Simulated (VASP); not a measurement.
# Si16HC16 (a cell with a defect) in VASP: single point with PBE

Aim: the single point of Si16HC16 (a cell with a defect) with PBE.

Everything below comes from runs of VASP 6.6.1. Logs are shortened: lines on timing, memory, paths and dates and some standing lists are left out, and cuts for length are marked.

## 1. The cell of the first run

The cell holds a defect, 33 atoms: a = 6.188 Å, b = 6.188 Å, c = 10.129 Å, α = 90.00°, β = 90.00°, γ = 120.00°.

## 2. Single point, PBE

Contents of INCAR:

```
  ALGO = Normal
  EDIFF = 1E-6
  ENCUT = 520
  GGA = PE
  GGA_COMPAT = False
  ISIF = 2
  ISMEAR = -1
  LASPH = True
  LCHARG = False
  LREAL = Auto
  LWAVE = False
  NBANDS = 86
  NELECT = 128.0
  NELM = 120
  PREC = Accurate
  SIGMA = 0.01
```

Contents of KPOINTS:

```
k-points
0
Gamma
  1 1 1
```

Contents of POSCAR:

```
Si16HC16
1.0
    6.1879230315      0.0000000592      0.0000000000
   -3.0939615615      5.3588985092      0.0000000000
    0.0000000000      0.0000000000     10.1287833600
Si C H
16 16 1
Direct
    0.3309106098      0.1637958787      0.9407358200
    0.1630843146      0.3315516803      0.4341031115
    0.0024569521      0.0101991871      0.6858672979
   -0.0044005517     -0.0033969906      0.1948396749
    0.3309100177      0.6670869794      0.9407351226
    0.1661048179      0.8330683145      0.4411144062
    0.0024583073      0.4922365567      0.6858590837
   -0.0043969189      0.4990111502      0.1948376399
    0.8276273298      0.1638003157      0.9407441199
    0.6615248353      0.3284920257      0.4411227838
    0.4964719284     -0.0017720751      0.6928420044
    0.4964218381     -0.0017816657      0.1910433424
    0.8298187574      0.6648952477      0.9729932800
    0.6615251102      0.8330642318      0.4411261833
    0.4845016439      0.4922412469      0.6858866053
    0.4980503810      0.4990349799      0.1948420289
    0.3281271127      0.1665673593      0.7537801054
    0.1630909142      0.3315565736      0.2427213535
   -0.0003901475      0.0046603807      0.4970833787
   -0.0046589339     -0.0040703116      0.0028547924
    0.3281214272      0.6615270263      0.7537799482
    0.1646743297      0.8323497455      0.2520906368
   -0.0003876635      0.4949815874      0.4970738917
   -0.0046613616      0.4993774637      0.0028503577
    0.8332002757      0.1665883125      0.7537888288
    0.6622607203      0.3299389635      0.2520992272
    0.4963858827     -0.0017892717      0.5053952326
    0.4964788171     -0.0017786310      0.0010703469
    0.8298384042      0.6649013080      0.7037689199
    0.6622580320      0.8323516682      0.2521033568
    0.4899351332      0.4949846536      0.4971193552
    0.4987868817      0.4993755439      0.0028342590
    0.8297845937      0.6648863834      0.5977099059
```

Potentials or basis: VASP PAW PBE potentials, release 64 (Si, C, H).

Run with:

```console
$ cat potpaw_PBE.64/Si/POTCAR potpaw_PBE.64/C/POTCAR potpaw_PBE.64/H/POTCAR > POTCAR
$ mpirun -np 1 vasp_gam > vasp.out
```

OUTCAR:

```text
EDIFF = 1E-6
   ENCUT = 520
   GGA = PE
   ISIF = 2
   ISMEAR = -1
   LASPH = True
   LREAL = Auto
   NELECT = 128.0
   NELM = 120
   PREC = Accurate

 ion  position               nearest neighbor table
   1  0.331  0.164  0.941-  28 1.88  17 1.89  32 1.91  20 1.91   5 3.07   9 3.07  11 3.07  12 3.09
                            13 3.11  13 3.11   9 3.11   5 3.11  15 3.12   3 3.13  16 3.14   4 3.14
   2  0.163  0.332  0.434-  31 1.86  19 1.86  23 1.86  18 1.94   8 3.02   4 3.02  16 3.02   7 3.08
                             3 3.08  15 3.08  10 3.09  14 3.09   6 3.09   6 3.09  14 3.09  10 3.10
   3  0.002  0.010  0.686-  29 1.86  25 1.88  17 1.88  19 1.91   7 2.98  15 2.98   2 3.08   6 3.08
                            14 3.08  11 3.10  11 3.10   9 3.13   1 3.13
   4  0.996  0.997  0.195-  18 1.86  22 1.88  30 1.88  20 1.94  13 2.87   2 3.02   6 3.07  14 3.07
                            16 3.08   8 3.08  12 3.09  12 3.09   8 3.11  16 3.11   9 3.14   1 3.14
   5  0.331  0.667  0.941-  28 1.88  21 1.89  24 1.91  32 1.91   1 3.07   9 3.07  11 3.07  12 3.09
                            13 3.11  13 3.11   9 3.11   1 3.11  15 3.12   7 3.13  16 3.14   8 3.14
   6  0.166  0.833  0.441-  27 1.89  23 1.90  19 1.90  22 1.91  10 3.07  14 3.07   4 3.07   8 3.07
                             3 3.08   7 3.08  12 3.09   2 3.09   2 3.09  11 3.10  14 3.12  10 3.12
   7  0.002  0.492  0.686-  29 1.86  25 1.88  21 1.88  23 1.91   3 2.98  15 2.98   2 3.08   6 3.08
                            10 3.08  11 3.10  11 3.10   5 3.13   9 3.13
   8  0.996  0.499  0.195-  18 1.86  22 1.88  26 1.88  24 1.94  13 2.86   2 3.02   6 3.07  10 3.07
                            16 3.08   4 3.08  12 3.09  12 3.09   4 3.11  16 3.11   9 3.14   5 3.14
   9  0.828  0.164  0.941-  28 1.88  25 1.89  24 1.91  20 1.91   1 3.07   5 3.07  11 3.07  12 3.09
                            13 3.11  13 3.11   5 3.11   1 3.11   3 3.13   7 3.13   4 3.14   8 3.14
  10  0.662  0.328  0.441-  27 1.89  23 1.90  31 1.90  26 1.91   6 3.07  14 3.07  16 3.07   8 3.07
                            15 3.08   7 3.08  12 3.09   2 3.09   2 3.10  11 3.10  14 3.12   6 3.12
  11  0.496  0.998  0.693-  27 1.90  17 1.91  21 1.91  25 1.91   1 3.07   5 3.07   9 3.07  15 3.10
                             7 3.10   3 3.10   3 3.10  15 3.10   7 3.10  14 3.10  10 3.10   6 3.10
  12  0.496  0.998  0.191-  30 1.88  26 1.88  22 1.88  28 1.92  14 3.09  10 3.09   6 3.09   4 3.09
                             8 3.09  16 3.09  16 3.09   8 3.09   4 3.09   1 3.09   5 3.09   9 3.09
  13  0.830  0.665  0.973-  32 1.80  20 1.80  24 1.80   8 2.86   4 2.87  16 2.87   5 3.11   1 3.11
                             9 3.11   9 3.11   1 3.11   5 3.11
  14  0.662  0.833  0.441-  27 1.89  19 1.90  31 1.90  30 1.91   6 3.07  10 3.07  16 3.07   4 3.07
                            15 3.08   3 3.08  12 3.09   2 3.09   2 3.09  11 3.10  10 3.12   6 3.12
  15  0.485  0.492  0.686-  29 1.86  21 1.88  17 1.88  31 1.91   7 2.98   3 2.98   2 3.08  10 3.08
                            14 3.08  11 3.10  11 3.10   5 3.12   1 3.12
  16  0.498  0.499  0.195-  18 1.86  26 1.88  30 1.88  32 1.94  13 2.87   2 3.02  10 3.07  14 3.07
                             4 3.08   8 3.08  12 3.09  12 3.09   8 3.11   4 3.11   5 3.14   1 3.14
  17  0.328  0.167  0.754-  15 1.88   3 1.88   1 1.89  11 1.91
  18  0.163  0.332  0.243-   8 1.86   4 1.86  16 1.86   2 1.94
  19  1.000  0.005  0.497-   2 1.86  14 1.90   6 1.90   3 1.91
  20  0.995  0.996  0.003-  13 1.80   1 1.91   9 1.91   4 1.94
  21  0.328  0.662  0.754-  15 1.88   7 1.88   5 1.89  11 1.91
  22  0.165  0.832  0.252-   4 1.88   8 1.88  12 1.88   6 1.91
[... 8 lines left out ...]
  31  0.490  0.495  0.497-   2 1.86  14 1.90  10 1.90  15 1.91
  32  0.499  0.499  0.003-  13 1.80   1 1.91   5 1.91  16 1.94
  33  0.830  0.665  0.598-  29 1.07

  LATTYP: Found a hexagonal cell.
 ALAT       =     6.1879230315
 C/A-ratio  =     1.6368631782

  Lattice vectors:

 A1 = (   6.1879230315,   0.0000000592,   0.0000000000)
 A2 = (  -3.0939615615,   5.3588985092,   0.0000000000)
 A3 = (   0.0000000000,   0.0000000000,  10.1287833600)

Analysis of symmetry for initial positions (statically):
=====================================================================
 Subroutine PRICEL returns:
 Original cell was already a primitive cell.

 Routine SETGRP: Setting up the symmetry group for a
 hexagonal supercell.

 Subroutine GETGRP returns: Found  1 space group operations
 (whereof  1 operations were pure point group operations)
 out of a pool of 24 trial point group operations.

The static configuration has the point symmetry C_1 .

Analysis of symmetry for dynamics (positions and initial velocities):
=====================================================================
 Subroutine PRICEL returns:
 Original cell was already a primitive cell.

 Routine SETGRP: Setting up the symmetry group for a
 hexagonal supercell.

 Subroutine GETGRP returns: Found  1 space group operations
 (whereof  1 operations were pure point group operations)
 out of a pool of 24 trial point group operations.

The dynamic configuration has the point symmetry C_1 .

 Subroutine INISYM returns: Found  1 space group operations
 (whereof  1 operations are pure point group operations),
 and found     1 'primitive' translations

----------------------------------------------------------------------------------------

                                     Primitive cell

  volume of cell :     335.8750

  direct lattice vectors                    reciprocal lattice vectors
     6.187923031  0.000000059  0.000000000     0.161605112  0.093302757  0.000000000
    -3.093961562  5.358898509  0.000000000    -0.000000002  0.186605511  0.000000000
     0.000000000  0.000000000 10.128783360     0.000000000  0.000000000  0.098728541

  length of vectors
     6.187923031  6.187923026 10.128783360     0.186605511  0.186605511  0.098728541

  position of ions in fractional coordinates (direct lattice)
     0.330910610  0.163795879  0.940735820
     0.163084315  0.331551680  0.434103112
     0.002456952  0.010199187  0.685867298
     0.995599448  0.996603009  0.194839675
     0.330910018  0.667086979  0.940735123
     0.166104818  0.833068314  0.441114406
[... 25 lines left out ...]
     0.498786882  0.499375544  0.002834259
     0.829784594  0.664886383  0.597709906

  ion indices of the primitive-cell ions
   primitive index   ion index
                 1           1
                 2           2
                 3           3
                 4           4
                 5           5
                 6           6
[... 25 lines left out ...]
                32          32
                33          33

----------------------------------------------------------------------------------------

 KPOINTS: k-points

Automatic generation of k-mesh.
 Grid dimensions read from file:
 generate k-points for:    1    1    1

 Generating k-lattice:

  Cartesian coordinates                     Fractional coordinates (reciprocal lattice)
     0.161605112  0.093302757  0.000000000     1.000000000  0.000000000  0.000000000
    -0.000000002  0.186605511  0.000000000     0.000000000  1.000000000  0.000000000
     0.000000000  0.000000000  0.098728541     0.000000000  0.000000000  1.000000000

  Length of vectors
     0.186605511  0.186605511  0.098728541

  Shift w.r.t. Gamma in fractional coordinates (k-lattice)
     0.000000000  0.000000000  0.000000000

 Subroutine IBZKPT returns following result:
 ===========================================

 Found      1 irreducible k-points:

 Following reciprocal coordinates:
            Coordinates               Weight
  0.000000  0.000000  0.000000      1.000000
   k-points           NKPTS =      1   k-points in BZ     NKDIM =      1   number of bands    NBANDS=     86
   number of dos      NEDOS =    301   number of ions     NIONS =     33
   total plane-waves  NPLWV = 184320
   dimension x,y,z NGX =    48 NGY =   48 NGZ =   80
   dimension x,y,z NGXF=    96 NGYF=   96 NGZF=  160
   ions per type =              16  16   1
   NGX,Y,Z   is equivalent  to a cutoff of  12.90, 12.90, 13.13 a.u.
   NGXF,Y,Z  is equivalent  to a cutoff of  25.79, 25.79, 26.26 a.u.
 SYSTEM =  unknown system
   PREC   = accura    normal or accurate (medium, high low for compatibility)
   ISTART =      0    job   : 0-new  1-cont  2-samecut
   ICHARG =      2    charge: 1-file 2-atom 10-const
   ISPIN  =      1    spin polarized calculation?
   LNONCOLLINEAR =      F non collinear calculations
   LSORBIT =      F    spin-orbit coupling
   LASPH  =      T    aspherical Exc in radial PAW
   ENCUT  =  520.0 eV  38.22 Ry    6.18 a.u.  11.51 11.51 18.83*2*pi/ulx,y,z
   NELM   =    120;   NELMIN=  2; NELMDL= -5     # of ELM steps
   EDIFF  = 0.1E-05   stopping-criterion for ELM
   LREAL  =      T    real-space projection
   EDIFFG = 0.1E-04   stopping-criterion for IOM
   NSW    =      0    number of steps for IOM
   IBRION =     -1    ionic relax: 0-MD 1-quasi-New 2-CG
   NFREE  =      0    steps in history (QN), initial steepest desc. (CG)
   ISIF   =      2    stress and relaxation
   ISYM   =      2    0-nonsym 1-usesym 2-fastsym
   POTIM  = 0.5000    time-step for ionic-motion
   TEBEG  =    0.0;   TEEND  =   0.0 temperature during run
   PSTRESS=    0.0 pullay stress
   NELECT =     128.0000    total number of electrons
   NUPDOWN=      -1.0000    fix difference up-down
   EMIN   =  10.00;   EMAX   =-10.00  energy-range for DOS
   EFERMI =   0.00;   METHOD = LEGACY
   ISMEAR =    -1;   SIGMA  =   0.01  broadening in eV -4-tet -1-fermi 0-gaus
   EFERMI_NEDOS =   21; number of points for ismear=-14 and -15
   IALGO  =     38    algorithm
   IMIX   =      4    mixing-type and parameters
     AMIX     =   0.40;   BMIX     =  1.00
     AMIX_MAG =   1.60;   BMIX_MAG =  1.00
  volume/ion in A,a.u.               =      10.18        68.68
  Fermi-wavevector in a.u.,A,eV,Ry     =   1.186913  2.242940 19.167379  1.408763
  Thomas-Fermi vector in A             =   2.323076
   LORBIT       =      0    0 simple, 1 ext, 2 COOP (PROOUT), +10 PAW based schemes
   GGA     = PE    functional components
   LHFCALC =     F    Hartree Fock is set to
   AEXX    =    0.0000 exact exchange contribution
   IVDW    =     0    specifies the selected vdW correction
   LEPSILON=     F    determine dielectric tensor
   LRPA    =     F    only Hartree local field effects (RPA)
 non-spin polarized calculation
  energy-cutoff  :      520.00
  volume of cell :      335.88
 maximum number of plane-waves:      4519
 NGX is ok and might be reduce to    48

 number of electron     127.9999999 magnetization

 Free energy of the ion-electron system (eV)
  ---------------------------------------------------
  ext. energy  EPLUGINS =         0.00000000
  ---------------------------------------------------
  free energy    TOTEN  =      -231.60773950 eV

  energy without entropy =     -231.60773950  energy(sigma->0) =     -231.60773950

 E-fermi :   8.4477     XC(G=0): -11.2061

 val. band max:        8.1949346214   @ k =   0.0000   0.0000   0.0000
 cond. band min:       9.6608952463   @ k =   0.0000   0.0000   0.0000
 fundamental gap:      1.4659606249
 Fermi energy:         8.4477476807

 k-point     1 :       0.0000    0.0000    0.0000
  band No.  band energies     occupation
      1      -7.3627      2.00000
      2      -6.4312      2.00000
      3      -5.9338      2.00000
      4      -4.3446      2.00000
      5      -3.8356      2.00000
      6      -3.8355      2.00000
[... 68 lines left out ...]
     75      12.7239      0.00000
     76      12.7242      0.00000
 [bands above 76 left out]

------------------------ aborting loop because EDIFF is reached ----------------------------------------

  FORCE on cell =-STRESS in cart. coord.  units (eV):
  Direction    XX          YY          ZZ          XY          YZ          ZX
  --------------------------------------------------------------------------------------
  -------------------------------------------------------------------------------------
  Total       12.5159565     12.5181149    -16.1539976     -0.0108523      0.0030223      0.0043652
  in kB       59.7031035     59.7133995    -77.0571382     -0.0517670      0.0144167      0.0208229
  external PRESSURE =      14.1197883 kB  Pullay stress =       0.0000000 kB

 VOLUME and BASIS-vectors are now :
 -----------------------------------------------------------------------------
  energy-cutoff  :      520.00
  volume of cell :      335.88
      direct lattice vectors                 reciprocal lattice vectors
     6.187923031  0.000000059  0.000000000     0.161605112  0.093302757  0.000000000
    -3.093961562  5.358898509  0.000000000    -0.000000002  0.186605511  0.000000000
     0.000000000  0.000000000 10.128783360     0.000000000  0.000000000  0.098728541

 POSITION                                       TOTAL-FORCE (eV/Angst)
 -----------------------------------------------------------------------------------
      1.54087      0.87777      9.52851        -0.002946      0.000668      0.012503
     -0.01665      1.77675      4.39694        -0.004866     -0.001964      0.004293
     -0.01635      0.05466      6.94700        -0.000077     -0.001243      0.002275
      3.07724      5.34069      1.97349         0.002353     -0.001621      0.005302
     -0.01630      3.57485      9.52850        -0.000675     -0.004293      0.012021
     -1.54964      4.46433      4.46795        -0.003205     -0.002155      0.009110
[... 25 lines left out ...]
      1.54141      2.67610      0.02871        -0.007372     -0.002479     -0.008914
      3.07751      3.56306      6.05407        -0.002402     -0.001293     -0.032878
 -----------------------------------------------------------------------------------
    total drift:                                0.073111      0.042869     -0.082960

  FREE ENERGIE OF THE ION-ELECTRON SYSTEM (eV)
  ---------------------------------------------------
  free  energy   TOTEN  =      -231.6077395038 eV

  energy  without entropy=     -231.6077395038  energy(sigma->0) =     -231.60773950
```

Wall time 1.8 min (1 thread of Intel Xeon 8481C, shared host); peak memory 0.39 GiB.

Results:

| Property | Result |
| --- | --- |
| Free energy | -231.6077 eV |
| Largest force | 0.033 eV/Å |

Forces in eV/Å, atoms in the order of the input:
```
Si  -0.003  0.001  0.013
Si  -0.005 -0.002  0.004
Si   0.000 -0.001  0.002
Si   0.002 -0.002  0.005
Si  -0.001 -0.004  0.012
Si  -0.003 -0.002  0.009
Si  -0.001  0.001  0.003
Si  -0.001  0.003  0.006
Si   0.002  0.001  0.012
Si   0.000  0.000  0.006
Si  -0.001 -0.001  0.007
Si  -0.004 -0.002  0.006
Si  -0.001  0.000  0.020
Si   0.000  0.000  0.006
Si  -0.003 -0.002  0.003
Si  -0.002 -0.001  0.002
C    0.000  0.001 -0.007
C   -0.001 -0.002 -0.007
C    0.004 -0.008  0.005
C   -0.001  0.015 -0.011
C    0.000  0.003 -0.008
C    0.003  0.001 -0.010
C   -0.004  0.007  0.005
C    0.013 -0.007 -0.011
C   -0.003 -0.001 -0.025
C    0.006  0.006 -0.009
C   -0.002 -0.002 -0.011
C    0.003  0.002 -0.001
C   -0.003 -0.001  0.029
C    0.009  0.001 -0.009
C    0.005  0.002 -0.004
C   -0.007 -0.002 -0.009
H   -0.002 -0.001 -0.033
```

Caveat: the k points lie up to 1.17 Å⁻¹ apart, too coarse for converged energies, forces and pressures; the cell carries a net charge on a neutralising background, which shifts energy and pressure; the cell is charged against a uniform background, so pressure and absolute levels hang on convention.
